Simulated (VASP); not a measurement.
Write the native input for VASP 6.6.1 that does the following.

| Item | Value |
| --- | --- |
| Task | single point |
| Functional | PBEsol |
| Potentials or basis | VASP PAW PBE potentials, release 64 (Ga_d, Sb) |
| Cutoff | 500 eV |
| k mesh | 10 × 10 × 10 |
| Occupations | gaussian, width 0.1 eV |
| Spin | no spin polarisation |
| Dipole correction | no |
| Further INCAR settings | ALGO = Normal; EDIFF = 1e-06; NBANDS = 16 |

The structure of GaSb lies in POSCAR:

```
GaSb
1.0
   -0.0239507410      3.0625031134      3.0864538544
    3.0625031134     -0.0239507410      3.0864538544
    3.0385523724      3.0385523724      0.0000000000
Ga Sb
1 1
Direct
   -0.0011379686     -0.0011379686      0.0011379686
    0.2511379686      0.2511379686      0.2488620314
```

This cell differs from its parent crystal: strained cell.

The input as run:

INCAR

```
SYSTEM = GaSb
PREC = Accurate
ENCUT = 500
EDIFF = 1E-6
ISMEAR = 0
SIGMA = 0.1
LREAL = .FALSE.
LASPH = .TRUE.
NELM = 120
ALGO = Normal
ISIF = 2
LWAVE = .FALSE.
LCHARG = .TRUE.
GGA = PS
LELF = .TRUE.
LVHAR = .TRUE.
NBANDS = 16
GGA_COMPAT = .FALSE.
```

KPOINTS

```
Automatic mesh
0
G
  10 10 10
  0 0 0
```

Potentials or basis: VASP PAW PBE potentials, release 64 (Ga_d, Sb).

Command:

```sh
$ cat potpaw_PBE.64/Ga_d/POTCAR potpaw_PBE.64/Sb/POTCAR > POTCAR
$ mpirun -np 1 vasp_std > vasp.out
```

Results of the run:

| Item | Value |
| --- | --- |
| Pressure | -0.6 GPa |
| Band gap on the k mesh | 0.09 eV |

Caveat: the cell differs from its parent crystal (strained cell); semilocal functionals underestimate gaps, and a narrow one can read as zero; the PAW data sets were made with another functional, which shifts forces and pressure a little; spin-orbit coupling is left out, which moves the levels of the heavy elements.

Wall time 110 s on 1 thread of Intel Xeon 8481C, with other jobs on the host, peak memory 0.29 GiB.
